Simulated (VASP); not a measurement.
# Hg (P6_3/mmc) in VASP: single point with PBEsol

Aim: the single point of Hg with PBEsol.

All numbers are computed with VASP 6.6.1; they aren't measurements. Logs are shortened: lines on timing, memory, paths and dates and some standing lists are left out, and cuts for length are marked.

## Step 1: The cell of the first run

It takes space group P6_3/mmc (No. 194, hexagonal). Conventional cell: a = 2.848 Å, b = 2.848 Å, c = 9.753 Å, α = 90.00°, β = 90.00°, γ = 120.00°. Hg (site symmetry -3m) has 12 Hg at 2.85 to 2.94 Å within 3.8 Å. Hg (site symmetry -6m2) has 12 Hg at 2.85 to 2.94 Å within 3.8 Å.

## Step 2: Single point, PBEsol (Cd replaced by Hg, lengths x 0.950, strained)

INCAR

```
  PREC = Accurate
  ENCUT = 500
  EDIFF = 1E-6
  ISMEAR = 0
  SIGMA = 0.1
  LREAL = False
  LASPH = True
  NELM = 120
  ALGO = Normal
  ISIF = 2
  LWAVE = False
  LCHARG = True
  GGA = PS
  LELF = True
  LVHAR = True
  NBANDS = 32
  GGA_COMPAT = False
```

KPOINTS

```
Automatic mesh
0
Gamma
  9 9 2
```

POSCAR

```
Hg
1.0
    2.8479110965      0.0000000000      0.0000000000
   -1.4239555482      2.4663633572      0.0000000000
    0.0000000000      0.0000000000      9.7526347502
Hg
4
Direct
    0.0000000000      0.0000000000      0.0000000000
    0.3333333300      0.6666666700      0.2500000000
    0.0000000000      0.0000000000      0.5000000000
    0.6666666700      0.3333333300      0.7500000000
```

Potentials or basis: VASP PAW PBE potentials, release 64 (Hg).

Started as:

```bash
$ cat potpaw_PBE.64/Hg/POTCAR > POTCAR
$ mpirun -np 1 vasp_std > vasp.out
```

OUTCAR:

```text
PREC = Accurate
   ENCUT = 500
   EDIFF = 1E-6
   ISMEAR = 0
   LREAL = False
   LASPH = True
   NELM = 120
   ISIF = 2
   GGA = PS

 ion  position               nearest neighbor table
   1  0.000  0.000  0.000-   2 2.94   4 2.94   2 2.94   4 2.94   4 2.94   2 2.94
   2  0.333  0.667  0.250-   1 2.94   3 2.94   1 2.94   3 2.94   1 2.94   3 2.94
   3  0.000  0.000  0.500-   2 2.94   4 2.94   2 2.94   4 2.94   4 2.94   2 2.94
   4  0.667  0.333  0.750-   1 2.94   3 2.94   1 2.94   3 2.94   1 2.94   3 2.94

  LATTYP: Found a hexagonal cell.
 ALAT       =     2.8479110965
 C/A-ratio  =     3.4244870783

  Lattice vectors:

 A1 = (   2.8479110965,   0.0000000000,   0.0000000000)
 A2 = (  -1.4239555482,   2.4663633572,   0.0000000000)
 A3 = (   0.0000000000,   0.0000000000,   9.7526347502)

Analysis of symmetry for initial positions (statically):
=====================================================================
 Subroutine PRICEL returns:
 Original cell was already a primitive cell.

 Routine SETGRP: Setting up the symmetry group for a
 hexagonal supercell.

 Subroutine GETGRP returns: Found 24 space group operations
 (whereof 12 operations were pure point group operations)
 out of a pool of 24 trial point group operations.

The static configuration has the point symmetry D_3d.
 The point group associated with its full space group is D_6h.

Analysis of symmetry for dynamics (positions and initial velocities):
=====================================================================
 Subroutine PRICEL returns:
 Original cell was already a primitive cell.

 Routine SETGRP: Setting up the symmetry group for a
 hexagonal supercell.

 Subroutine GETGRP returns: Found 24 space group operations
 (whereof 12 operations were pure point group operations)
 out of a pool of 24 trial point group operations.

The dynamic configuration has the point symmetry D_3d.
 The point group associated with its full space group is D_6h.

 Subroutine INISYM returns: Found 24 space group operations
 (whereof 12 operations are pure point group operations),
 and found     1 'primitive' translations

----------------------------------------------------------------------------------------

                                     Primitive cell

  volume of cell :      68.5023

  direct lattice vectors                    reciprocal lattice vectors
     2.847911096  0.000000000  0.000000000     0.351134557  0.202727631  0.000000000
    -1.423955548  2.466363357  0.000000000     0.000000000  0.405455262  0.000000000
     0.000000000  0.000000000  9.752634750     0.000000000  0.000000000  0.102536394

  length of vectors
     2.847911096  2.847911096  9.752634750     0.405455262  0.405455262  0.102536394

  position of ions in fractional coordinates (direct lattice)
     0.000000000  0.000000000  0.000000000
     0.333333330  0.666666670  0.250000000
     0.000000000  0.000000000  0.500000000
     0.666666670  0.333333330  0.750000000

  ion indices of the primitive-cell ions
   primitive index   ion index
                 1           1
                 2           2
                 3           3
                 4           4

----------------------------------------------------------------------------------------

 KPOINTS: Automatic mesh

Automatic generation of k-mesh.
 Grid dimensions read from file:
 generate k-points for:    9    9    2

 Generating k-lattice:

  Cartesian coordinates                     Fractional coordinates (reciprocal lattice)
     0.039014951  0.022525292  0.000000000     0.111111111 -0.000000000  0.000000000
     0.000000000  0.045050585  0.000000000     0.000000000  0.111111111  0.000000000
     0.000000000  0.000000000  0.051268197     0.000000000  0.000000000  0.500000000

  Length of vectors
     0.045050585  0.045050585  0.051268197

  Shift w.r.t. Gamma in fractional coordinates (k-lattice)
     0.000000000  0.000000000  0.000000000

 Subroutine IBZKPT returns following result:
 ===========================================

 Found     24 irreducible k-points:

 Following reciprocal coordinates:
            Coordinates               Weight
  0.000000  0.000000  0.000000      1.000000
  0.111111 -0.000000  0.000000      6.000000
  0.222222  0.000000  0.000000      6.000000
  0.333333  0.000000  0.000000      6.000000
  0.444444  0.000000  0.000000      6.000000
  0.111111  0.111111  0.000000      6.000000
[... 16 lines left out ...]
  0.333333  0.222222  0.500000     12.000000
  0.333333  0.333333  0.500000      2.000000
   k-points           NKPTS =     24   k-points in BZ     NKDIM =     24   number of bands    NBANDS=     32
   number of dos      NEDOS =    301   number of ions     NIONS =      4
   total plane-waves  NPLWV =  41472
   dimension x,y,z NGX =    24 NGY =   24 NGZ =   72
   dimension x,y,z NGXF=    48 NGYF=   48 NGZF=  144
   ions per type =               4
   NGX,Y,Z   is equivalent  to a cutoff of  14.01, 14.01, 12.27 a.u.
   NGXF,Y,Z  is equivalent  to a cutoff of  28.02, 28.02, 24.55 a.u.
 SYSTEM =  unknown system
   PREC   = accura    normal or accurate (medium, high low for compatibility)
   ISTART =      0    job   : 0-new  1-cont  2-samecut
   ICHARG =      2    charge: 1-file 2-atom 10-const
   ISPIN  =      1    spin polarized calculation?
   LNONCOLLINEAR =      F non collinear calculations
   LSORBIT =      F    spin-orbit coupling
   LASPH  =      T    aspherical Exc in radial PAW
   ENCUT  =  500.0 eV  36.75 Ry    6.06 a.u.   5.19  5.19 17.78*2*pi/ulx,y,z
   NELM   =    120;   NELMIN=  2; NELMDL= -5     # of ELM steps
   EDIFF  = 0.1E-05   stopping-criterion for ELM
   LREAL  =      F    real-space projection
   EDIFFG = 0.1E-04   stopping-criterion for IOM
   NSW    =      0    number of steps for IOM
   IBRION =     -1    ionic relax: 0-MD 1-quasi-New 2-CG
   NFREE  =      0    steps in history (QN), initial steepest desc. (CG)
   ISIF   =      2    stress and relaxation
   ISYM   =      2    0-nonsym 1-usesym 2-fastsym
   POTIM  = 0.5000    time-step for ionic-motion
   TEBEG  =    0.0;   TEEND  =   0.0 temperature during run
   PSTRESS=    0.0 pullay stress
   NELECT =      48.0000    total number of electrons
   NUPDOWN=      -1.0000    fix difference up-down
   EMIN   =  10.00;   EMAX   =-10.00  energy-range for DOS
   EFERMI =   0.00;   METHOD = LEGACY
   ISMEAR =     0;   SIGMA  =   0.10  broadening in eV -4-tet -1-fermi 0-gaus
   EFERMI_NEDOS =   21; number of points for ismear=-14 and -15
   IALGO  =     38    algorithm
   IMIX   =      4    mixing-type and parameters
     AMIX     =   0.40;   BMIX     =  1.00
     AMIX_MAG =   1.60;   BMIX_MAG =  1.00
  volume/ion in A,a.u.               =      17.13       115.57
  Fermi-wavevector in a.u.,A,eV,Ry     =   1.454075  2.747803 28.767256  2.114334
  Thomas-Fermi vector in A             =   2.571268
   LORBIT       =      0    0 simple, 1 ext, 2 COOP (PROOUT), +10 PAW based schemes
   GGA     = PS    functional components
   LHFCALC =     F    Hartree Fock is set to
   AEXX    =    0.0000 exact exchange contribution
   IVDW    =     0    specifies the selected vdW correction
   LEPSILON=     F    determine dielectric tensor
   LRPA    =     F    only Hartree local field effects (RPA)
 non-spin polarized calculation
 Gauss-broadening in eV      SIGMA  =   0.10
  energy-cutoff  :      500.00
  volume of cell :       68.50
 maximum number of plane-waves:      1755
 NGX is ok and might be reduce to    24

 number of electron      47.9999990 magnetization

 Free energy of the ion-electron system (eV)
  ---------------------------------------------------
  ext. energy  EPLUGINS =         0.00000000
  ---------------------------------------------------
  free energy    TOTEN  =        -0.18551340 eV

  energy without entropy =       -0.17218223  energy(sigma->0) =       -0.17884781

 E-fermi :   6.2122     XC(G=0): -12.8795

 val. band max:        6.1728762800   @ k =   0.4444   0.0000   0.5000
 cond. band min:       6.2366378130   @ k =   0.3333   0.2222   0.5000
 fundamental gap:      0.0637615330
 Fermi energy:         6.2121738486

 k-point     1 :       0.0000    0.0000    0.0000
  band No.  band energies     occupation
      1      -6.5409      2.00000
      2      -5.1189      2.00000
      3      -5.0955      2.00000
      4      -4.7774      2.00000
      5      -2.9027      2.00000
      6      -2.6653      2.00000
[... 24 lines left out ...]
     31      20.8488      0.00000
     32      21.2415      0.00000

 k-point     2 :       0.1111   -0.0000    0.0000
  band No.  band energies     occupation
      1      -6.1560      2.00000
      2      -4.7574      2.00000
      3      -4.7338      2.00000
      4      -4.4917      2.00000
      5      -2.9497      2.00000
      6      -2.8584      2.00000
[... 24 lines left out ...]
     31      20.2877      0.00000
     32      20.4291      0.00000

 k-point     3 :       0.2222    0.0000    0.0000
  band No.  band energies     occupation
      1      -5.1682      2.00000
      2      -4.1517      2.00000
      3      -4.0850      2.00000
      4      -3.9265      2.00000
      5      -3.3548      2.00000
      6      -3.2312      2.00000
[... 24 lines left out ...]
     31      17.7563      0.00000
     32      19.9335      0.00000

 k-point     4 :       0.3333    0.0000    0.0000
  band No.  band energies     occupation
      1      -4.5024      2.00000
      2      -4.2325      2.00000
      3      -4.2247      2.00000
      4      -3.9525      2.00000
      5      -3.6271      2.00000
      6      -3.4538      2.00000
[... 654 lines left out ...]
     31      14.4514      0.00000
     32      14.4514      0.00000

 k-point    23 :       0.3333    0.2222    0.5000
  band No.  band energies     occupation
      1      -3.7971      2.00000
      2      -3.7971      2.00000
      3      -3.6547      2.00000
      4      -3.6547      2.00000
      5      -3.4626      2.00000
      6      -3.4626      2.00000
[... 24 lines left out ...]
     31      13.5061      0.00000
     32      13.5061      0.00000

 k-point    24 :       0.3333    0.3333    0.5000
  band No.  band energies     occupation
      1      -3.7001      2.00000
      2      -3.7001      2.00000
      3      -3.4154      2.00000
      4      -3.4154      2.00000
      5      -3.0709      2.00000
      6      -3.0709      2.00000
[... 24 lines left out ...]
     31      10.7162      0.00000
     32      10.7162      0.00000

------------------------ aborting loop because EDIFF is reached ----------------------------------------

  FORCE on cell =-STRESS in cart. coord.  units (eV):
  Direction    XX          YY          ZZ          XY          YZ          ZX
  --------------------------------------------------------------------------------------
  -------------------------------------------------------------------------------------
  Total       16.9926771     16.9926770     15.1479136      0.0000000      0.0000000     -0.0000000
  in kB      397.4357584    397.4357584    354.2892346      0.0000000      0.0000000     -0.0000000
  external PRESSURE =     383.0535838 kB  Pullay stress =       0.0000000 kB

 VOLUME and BASIS-vectors are now :
 -----------------------------------------------------------------------------
  energy-cutoff  :      500.00
  volume of cell :       68.50
      direct lattice vectors                 reciprocal lattice vectors
     2.847911096  0.000000000  0.000000000     0.351134557  0.202727631  0.000000000
    -1.423955548  2.466363357  0.000000000     0.000000000  0.405455262  0.000000000
     0.000000000  0.000000000  9.752634750     0.000000000  0.000000000  0.102536394

 POSITION                                       TOTAL-FORCE (eV/Angst)
 -----------------------------------------------------------------------------------
      0.00000      0.00000      0.00000         0.000000      0.000000      0.000000
     -0.00000      1.64424      2.43816         0.000000     -0.000000      0.000000
      0.00000      0.00000      4.87632         0.000000      0.000000      0.000000
      1.42396      0.82212      7.31448        -0.000000      0.000000     -0.000000
 -----------------------------------------------------------------------------------
    total drift:                                0.000000      0.000000      0.000000

  FREE ENERGIE OF THE ION-ELECTRON SYSTEM (eV)
  ---------------------------------------------------
  free  energy   TOTEN  =        -0.1855133957 eV

  energy  without entropy=       -0.1721822264  energy(sigma->0) =       -0.17884781
```

It took 35 s on 1 thread of Intel Xeon 8481C, shared host; peak memory 0.21 GiB.

Results:

| Quantity | Value |
| --- | --- |
| Free energy | -0.1855 eV |
| Pressure | 38.3 GPa |
| Band gap on the k mesh | zero (bands 24 and 25 overlap by 2.34 eV) |

Caveat: the cell differs from its parent crystal (Cd replaced by Hg, lengths x 0.950, strained); the cell stands under pressure; the PAW data sets were made with another functional, which shifts forces and pressure a little; spin-orbit coupling is left out, which moves the levels of the heavy elements.

The gap in the log of VASP goes by the Fermi energy; the results here count the filled bands.